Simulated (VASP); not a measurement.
# PbO2 (P4_2/mnm) in VASP: single point with PBEsol

Aim: the single point of PbO2 with PBEsol.

Program: VASP 6.6.1. These are calculated values, not measurements. Logs are shortened: lines on timing, memory, paths and dates and some standing lists are left out, and cuts for length are marked.

### Step 1. The cell of the first run

It takes space group P4_2/mnm (No. 136, tetragonal). Conventional cell: a = 4.958 Å, b = 4.958 Å, c = 3.388 Å, α = 90.00°, β = 90.00°, γ = 90.00°. Within 2.9 Å of Pb (site symmetry mmm) lie 6 O at 2.15 to 2.17 Å. O (site symmetry m2m) has 3 Pb at 2.15 to 2.17 Å and 1 O at 2.70 Å within 2.9 Å.

### Step 2. Single point, PBEsol

Input file INCAR:

```
SYSTEM = PbO2
ALGO = Normal
EDIFF = 1E-6
ENCUT = 600
GGA = PS
GGA_COMPAT = .False.
ISIF = 2
ISMEAR = 0
LASPH = .True.
LCHARG = .False.
LREAL = .False.
LWAVE = .False.
NBANDS = 35
NELM = 120
PREC = Accurate
SIGMA = 0.01
```

Input file KPOINTS:

```
k-points
0
Gamma
  4 4 5
  0 0 0
```

Input file POSCAR:

```
PbO2
1.0
    4.9577000000      0.0000000000      0.0000000000
    0.0000000000      4.9577000000      0.0000000000
    0.0000000000      0.0000000000      3.3879000000
Pb O
2 4
Direct
    0.0000000000      0.0000000000      0.0000000000
    0.5000000000      0.5000000000      0.5000000000
    0.3072000000      0.3072000000      0.0000000000
    0.1928000000      0.8072000000      0.5000000000
    0.6928000000      0.6928000000      0.0000000000
    0.8072000000      0.1928000000      0.5000000000
```

Potentials or basis: VASP PAW PBE potentials, release 64 (Pb_d, O).

Launch:

```sh
> cat potpaw_PBE.64/Pb_d/POTCAR potpaw_PBE.64/O/POTCAR > POTCAR
> mpirun -np 1 vasp_std > vasp.out
```

OUTCAR:

```text
SYSTEM = PbO2
   EDIFF = 1E-6
   ENCUT = 600
   GGA = PS
   ISIF = 2
   ISMEAR = 0
   LASPH = .True.
   LREAL = .False.
   NELM = 120
   PREC = Accurate

 ion  position               nearest neighbor table
   1  0.000  0.000  0.000-   3 2.15   5 2.15   4 2.17   6 2.17   4 2.17   6 2.17   2 3.89   2 3.89
                             2 3.89   2 3.89   2 3.89   2 3.89   2 3.89   2 3.89
   2  0.500  0.500  0.500-   4 2.15   6 2.15   5 2.17   3 2.17   3 2.17   5 2.17   1 3.89   1 3.89
                             1 3.89   1 3.89   1 3.89   1 3.89   1 3.89   1 3.89
   3  0.307  0.307  0.000-   1 2.15   2 2.17   2 2.17
   4  0.193  0.807  0.500-   2 2.15   1 2.17   1 2.17
   5  0.693  0.693  0.000-   1 2.15   2 2.17   2 2.17
   6  0.807  0.193  0.500-   2 2.15   1 2.17   1 2.17

  LATTYP: Found a simple tetragonal cell.
 ALAT       =     4.9577000000
 C/A-ratio  =     0.6833612361

  Lattice vectors:

 A1 = (   4.9577000000,   0.0000000000,   0.0000000000)
 A2 = (   0.0000000000,   4.9577000000,   0.0000000000)
 A3 = (   0.0000000000,   0.0000000000,   3.3879000000)

Analysis of symmetry for initial positions (statically):
=====================================================================
 Subroutine PRICEL returns:
 Original cell was already a primitive cell.

 Routine SETGRP: Setting up the symmetry group for a
 simple tetragonal supercell.

 Subroutine GETGRP returns: Found 16 space group operations
 (whereof  8 operations were pure point group operations)
 out of a pool of 16 trial point group operations.

The static configuration has the point symmetry D_2h.
 The point group associated with its full space group is D_4h.

Analysis of symmetry for dynamics (positions and initial velocities):
=====================================================================
 Subroutine PRICEL returns:
 Original cell was already a primitive cell.

 Routine SETGRP: Setting up the symmetry group for a
 simple tetragonal supercell.

 Subroutine GETGRP returns: Found 16 space group operations
 (whereof  8 operations were pure point group operations)
 out of a pool of 16 trial point group operations.

The dynamic configuration has the point symmetry D_2h.
 The point group associated with its full space group is D_4h.

 Subroutine INISYM returns: Found 16 space group operations
 (whereof  8 operations are pure point group operations),
 and found     1 'primitive' translations

----------------------------------------------------------------------------------------

                                     Primitive cell

  volume of cell :      83.2705

  direct lattice vectors                    reciprocal lattice vectors
     4.957700000  0.000000000  0.000000000     0.201706436  0.000000000  0.000000000
     0.000000000  4.957700000  0.000000000     0.000000000  0.201706436  0.000000000
     0.000000000  0.000000000  3.387900000     0.000000000  0.000000000  0.295168098

  length of vectors
     4.957700000  4.957700000  3.387900000     0.201706436  0.201706436  0.295168098

  position of ions in fractional coordinates (direct lattice)
     0.000000000  0.000000000  0.000000000
     0.500000000  0.500000000  0.500000000
     0.307200000  0.307200000  0.000000000
     0.192800000  0.807200000  0.500000000
     0.692800000  0.692800000  0.000000000
     0.807200000  0.192800000  0.500000000

  ion indices of the primitive-cell ions
   primitive index   ion index
                 1           1
                 2           2
                 3           3
                 4           4
                 5           5
                 6           6

----------------------------------------------------------------------------------------

 KPOINTS: k-points

Automatic generation of k-mesh.
 Grid dimensions read from file:
 generate k-points for:    4    4    5

 Generating k-lattice:

  Cartesian coordinates                     Fractional coordinates (reciprocal lattice)
     0.050426609  0.000000000  0.000000000     0.250000000  0.000000000  0.000000000
     0.000000000  0.050426609  0.000000000     0.000000000  0.250000000  0.000000000
     0.000000000  0.000000000  0.059033620     0.000000000  0.000000000  0.200000000

  Length of vectors
     0.050426609  0.050426609  0.059033620

  Shift w.r.t. Gamma in fractional coordinates (k-lattice)
     0.000000000  0.000000000  0.000000000

 Subroutine IBZKPT returns following result:
 ===========================================

 Found     18 irreducible k-points:

 Following reciprocal coordinates:
            Coordinates               Weight
  0.000000  0.000000  0.000000      1.000000
  0.250000  0.000000  0.000000      4.000000
  0.500000  0.000000  0.000000      2.000000
  0.250000  0.250000  0.000000      4.000000
  0.500000  0.250000  0.000000      4.000000
  0.500000  0.500000  0.000000      1.000000
[... 10 lines left out ...]
  0.500000  0.250000  0.400000      8.000000
  0.500000  0.500000  0.400000      2.000000
   k-points           NKPTS =     18   k-points in BZ     NKDIM =     18   number of bands    NBANDS=     35
   number of dos      NEDOS =    301   number of ions     NIONS =      6
   total plane-waves  NPLWV =  44800
   dimension x,y,z NGX =    40 NGY =   40 NGZ =   28
   dimension x,y,z NGXF=    80 NGYF=   80 NGZF=   56
   ions per type =               2   4
   NGX,Y,Z   is equivalent  to a cutoff of  13.41, 13.41, 13.74 a.u.
   NGXF,Y,Z  is equivalent  to a cutoff of  26.83, 26.83, 27.48 a.u.
 SYSTEM =  PbO2
   PREC   = accura    normal or accurate (medium, high low for compatibility)
   ISTART =      0    job   : 0-new  1-cont  2-samecut
   ICHARG =      2    charge: 1-file 2-atom 10-const
   ISPIN  =      1    spin polarized calculation?
   LNONCOLLINEAR =      F non collinear calculations
   LSORBIT =      F    spin-orbit coupling
   LASPH  =      T    aspherical Exc in radial PAW
   ENCUT  =  600.0 eV  44.10 Ry    6.64 a.u.   9.90  9.90  6.77*2*pi/ulx,y,z
   NELM   =    120;   NELMIN=  2; NELMDL= -5     # of ELM steps
   EDIFF  = 0.1E-05   stopping-criterion for ELM
   LREAL  =      F    real-space projection
   EDIFFG = 0.1E-04   stopping-criterion for IOM
   NSW    =      0    number of steps for IOM
   IBRION =     -1    ionic relax: 0-MD 1-quasi-New 2-CG
   NFREE  =      0    steps in history (QN), initial steepest desc. (CG)
   ISIF   =      2    stress and relaxation
   ISYM   =      2    0-nonsym 1-usesym 2-fastsym
   POTIM  = 0.5000    time-step for ionic-motion
   TEBEG  =    0.0;   TEEND  =   0.0 temperature during run
   PSTRESS=    0.0 pullay stress
   NELECT =      52.0000    total number of electrons
   NUPDOWN=      -1.0000    fix difference up-down
   EMIN   =  10.00;   EMAX   =-10.00  energy-range for DOS
   EFERMI =   0.00;   METHOD = LEGACY
   ISMEAR =     0;   SIGMA  =   0.01  broadening in eV -4-tet -1-fermi 0-gaus
   EFERMI_NEDOS =   21; number of points for ismear=-14 and -15
   IALGO  =     38    algorithm
   IMIX   =      4    mixing-type and parameters
     AMIX     =   0.40;   BMIX     =  1.00
     AMIX_MAG =   1.60;   BMIX_MAG =  1.00
  volume/ion in A,a.u.               =      13.88        93.66
  Fermi-wavevector in a.u.,A,eV,Ry     =   1.399305  2.644302 26.640933  1.958053
  Thomas-Fermi vector in A             =   2.522377
   LORBIT       =      0    0 simple, 1 ext, 2 COOP (PROOUT), +10 PAW based schemes
   GGA     = PS    functional components
   LHFCALC =     F    Hartree Fock is set to
   AEXX    =    0.0000 exact exchange contribution
   IVDW    =     0    specifies the selected vdW correction
   LEPSILON=     F    determine dielectric tensor
   LRPA    =     F    only Hartree local field effects (RPA)
 non-spin polarized calculation
 Gauss-broadening in eV      SIGMA  =   0.01
  energy-cutoff  :      600.00
  volume of cell :       83.27
 maximum number of plane-waves:      2820
 NGX is ok and might be reduce to    40

 number of electron      52.0000013 magnetization

 Free energy of the ion-electron system (eV)
  ---------------------------------------------------
  ext. energy  EPLUGINS =         0.00000000
  ---------------------------------------------------
  free energy    TOTEN  =       -34.05818334 eV

  energy without entropy =      -34.05818334  energy(sigma->0) =      -34.05818334

 E-fermi :   4.1907     XC(G=0): -10.9899

 val. band max:        4.1377582077   @ k =   0.2500   0.0000   0.0000
 cond. band min:       4.3670439345   @ k =   0.0000   0.0000   0.0000
 fundamental gap:      0.2292857269
 Fermi energy:         4.1906501903

 k-point     1 :       0.0000    0.0000    0.0000
  band No.  band energies     occupation
      1     -14.0680      2.00000
      2     -13.9169      2.00000
      3     -12.2020      2.00000
      4     -12.2020      2.00000
      5     -11.2320      2.00000
      6     -11.0090      2.00000
[... 27 lines left out ...]
     34      15.4233      0.00000
     35      16.0784      0.00000

 k-point     2 :       0.2500    0.0000    0.0000
  band No.  band energies     occupation
      1     -13.9043      2.00000
      2     -13.8143      2.00000
      3     -12.6659      2.00000
      4     -12.5373      2.00000
      5     -10.9631      2.00000
      6     -10.9626      2.00000
[... 27 lines left out ...]
     34      16.0259      0.00000
     35      16.0934      0.00000

 k-point     3 :       0.5000    0.0000    0.0000
  band No.  band energies     occupation
      1     -13.6443      2.00000
      2     -13.6443      2.00000
      3     -12.9925      2.00000
      4     -12.9925      2.00000
      5     -10.9540      2.00000
      6     -10.9540      2.00000
[... 27 lines left out ...]
     34      16.0452      0.00000
     35      16.3633      0.00000
[... 495 lines left out ...]
 k-point    17 :       0.5000    0.2500    0.4000
  band No.  band energies     occupation
      1     -13.6357      2.00000
      2     -13.6357      2.00000
      3     -12.9232      2.00000
      4     -12.9232      2.00000
      5     -10.7936      2.00000
      6     -10.7936      2.00000
[... 27 lines left out ...]
     34      14.9028      0.00000
     35      16.7098      0.00000

 k-point    18 :       0.5000    0.5000    0.4000
  band No.  band energies     occupation
      1     -13.4275      2.00000
      2     -13.4275      2.00000
      3     -13.2419      2.00000
      4     -13.2419      2.00000
      5     -10.7614      2.00000
      6     -10.7614      2.00000
[... 27 lines left out ...]
     34      14.1208      0.00000
     35      17.2773      0.00000

------------------------ aborting loop because EDIFF is reached ----------------------------------------

  FORCE on cell =-STRESS in cart. coord.  units (eV):
  Direction    XX          YY          ZZ          XY          YZ          ZX
  --------------------------------------------------------------------------------------
  -------------------------------------------------------------------------------------
  Total        1.6189645      1.6189645      2.2570069     -0.0000000      0.0000000      0.0000000
  in kB       31.1499127     31.1499127     43.4262564     -0.0000000      0.0000000      0.0000000
  external PRESSURE =      35.2420273 kB  Pullay stress =       0.0000000 kB

 VOLUME and BASIS-vectors are now :
 -----------------------------------------------------------------------------
  energy-cutoff  :      600.00
  volume of cell :       83.27
      direct lattice vectors                 reciprocal lattice vectors
     4.957700000  0.000000000  0.000000000     0.201706436  0.000000000  0.000000000
     0.000000000  4.957700000  0.000000000     0.000000000  0.201706436  0.000000000
     0.000000000  0.000000000  3.387900000     0.000000000  0.000000000  0.295168098

 POSITION                                       TOTAL-FORCE (eV/Angst)
 -----------------------------------------------------------------------------------
      0.00000      0.00000      0.00000        -0.000000      0.000000      0.000000
      2.47885      2.47885      1.69395        -0.000000      0.000000      0.000000
      1.52301      1.52301      0.00000        -0.015415     -0.015415      0.000000
      0.95584      4.00186      1.69395         0.015415     -0.015415      0.000000
      3.43469      3.43469      0.00000         0.015415      0.015415     -0.000000
      4.00186      0.95584      1.69395        -0.015415      0.015415     -0.000000
 -----------------------------------------------------------------------------------
    total drift:                                0.000000     -0.000000     -0.000000

  FREE ENERGIE OF THE ION-ELECTRON SYSTEM (eV)
  ---------------------------------------------------
  free  energy   TOTEN  =       -34.0581833432 eV

  energy  without entropy=      -34.0581833432  energy(sigma->0) =      -34.05818334
```

It took 59 s on 1 thread of AMD EPYC (Zen 3), shared host; peak memory 0.19 GiB.

Results:

* Free energy: -34.0582 eV
* Pressure: 3.5 GPa
* Largest force: 0.022 eV/Å
* Band gap on the k mesh: 0.23 eV (least direct gap 0.67 eV)

Forces on the atoms (eV/Å):
```
Pb   0.000  0.000  0.000
Pb   0.000  0.000  0.000
O   -0.015 -0.015  0.000
O    0.015 -0.015  0.000
O    0.015  0.015  0.000
O   -0.015  0.015  0.000
```

Caveat: the cell stands under pressure; the PAW data sets were made with another functional, which shifts forces and pressure a little; spin-orbit coupling is left out, which moves the levels of the heavy elements. A k mesh can miss the band edges.
